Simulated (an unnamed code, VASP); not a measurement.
**Two plane-wave programs on TaTeSe**

```
Ta Se Te
1.0
     3.54917    0.00000    0.00000
    -1.77458    3.07367    0.00000
     0.00000    0.00000   32.00000
Ta Se Te
1 1 1
Cartesian
  0.0000 0.0000 16.1012
  0.0000 2.0491 17.6995
  1.7746 1.0246 14.1993
```

Alike in both runs: task single point; functional PBE; dispersion D3(BJ); k mesh 15 × 15 × 1; occupations gaussian, width 0.1 eV; non-collinear spin, spin-orbit coupling.

|  | VASP | unnamed code |
| --- | --- | --- |
| version | VASP 6.6.1 | unnamed code |
| potentials or method | VASP PAW PBE potentials, release 64 (Ta_pv, Se, Te), cutoff 520 eV | plane waves, PAW |
| valence electrons in the cell | 23 | 45 |

```csv
,VASP,unnamed code,unnamed code less VASP
rms of the force components (eV/Å),0.028,0.012,-0.0160
net moment per atom (μB),0.00,0.00,0.000
```

Atom by atom the forces differ by 0.019 eV/Å (rms over components). VASP's potentials hold 23 valence electrons a cell and the unnamed code's 45, so a difference there can come from the potentials and not from the codes. The unnamed code's warnings: k point list ram cut.
